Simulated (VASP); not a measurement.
Crystal: GaSe.

```xyz
8
Lattice="3.8637 0.0000 0.0000 -1.9319 3.3461 0.0000 0.0000 0.0000 19.5331" Properties=species:S:1:pos:R:3 pbc="T T T"
Ga    0.0000    2.2307    3.6334
Ga    1.9319    1.1154   13.3999
Ga    0.0000    2.2307    6.1332
Ga    1.9319    1.1154   15.8997
Se    0.0000    2.2307   12.2136
Se    1.9319    1.1154    2.4470
Se    0.0000    2.2307   17.0861
Se    1.9319    1.1154    7.3195
```

| Item | Value |
| --- | --- |
| Program | VASP 6.6.1 |
| Task | relaxation of shape and atoms at fixed volume |
| Functional | PBE |
| Potentials or basis | VASP PAW PBE potentials, release 64 (Ga_d, Se) |
| Cutoff | 500 eV |
| k mesh | 12 × 12 × 2 |
| Occupations | gaussian, width 0.02 eV |
| Spin | no spin polarisation |

At the start: pressure -1.4 GPa; volume 31.57 Å³/atom.

Question: Where does the relaxation end?

Answer: Over 11 steps the energy falls by 4.7 meV/atom; space group P6_3/mmc (No. 194, to 0.1 Å) before and after.

Step by step:
| step | energy change (eV) | largest force (eV/Å) | pressure (GPa) | volume (Å³) |
| --- | --- | --- | --- | --- |
| 1 | 0.0000 | 0.2346 | -1.44 | 252.53 |
| 2 | -0.0086 | 0.1362 | -1.21 | 252.53 |
| 3 | -0.0108 | 0.1929 | -1.04 | 252.53 |
| 4 | -0.0181 | 0.1442 | -0.90 | 252.53 |
| 5 | -0.0265 | 0.0164 | -0.54 | 252.53 |
| 6 | -0.0339 | 0.0219 | -0.37 | 252.53 |
| 7 | -0.0377 | 0.0287 | -0.14 | 252.53 |
| 8 | -0.0377 | 0.0290 | -0.14 | 252.53 |
| 9 | -0.0379 | 0.0286 | -0.10 | 252.53 |
| 10 | -0.0379 | 0.0170 | -0.12 | 252.53 |
| 11 | -0.0380 | 0.0027 | -0.07 | 252.53 |

Final structure:
```
Ga Se
1.0
     3.81937    0.00000    0.00000
    -1.90969    3.30767    0.00000
     0.00000    0.00000   19.98936
Ga Se
4 4
Direct
  0.33333 0.66667 0.18821
  0.66667 0.33333 0.68821
  0.33333 0.66667 0.31179
  0.66667 0.33333 0.81179
  0.33333 0.66667 0.62948
  0.66667 0.33333 0.12948
  0.33333 0.66667 0.87052
  0.66667 0.33333 0.37052
```

Caveat: this functional lacks dispersion, which binds layers or chains, so the pressure and a relaxed spacing across them are unreliable.

Run time: the PBE cell relaxation behind this (8 atoms in its input) took 53 min of wall time on one MPI rank of virtual AMD Turin. Command: `mpirun -np 1 vasp_std > vasp.out`. The host was shared, so the time is rough.
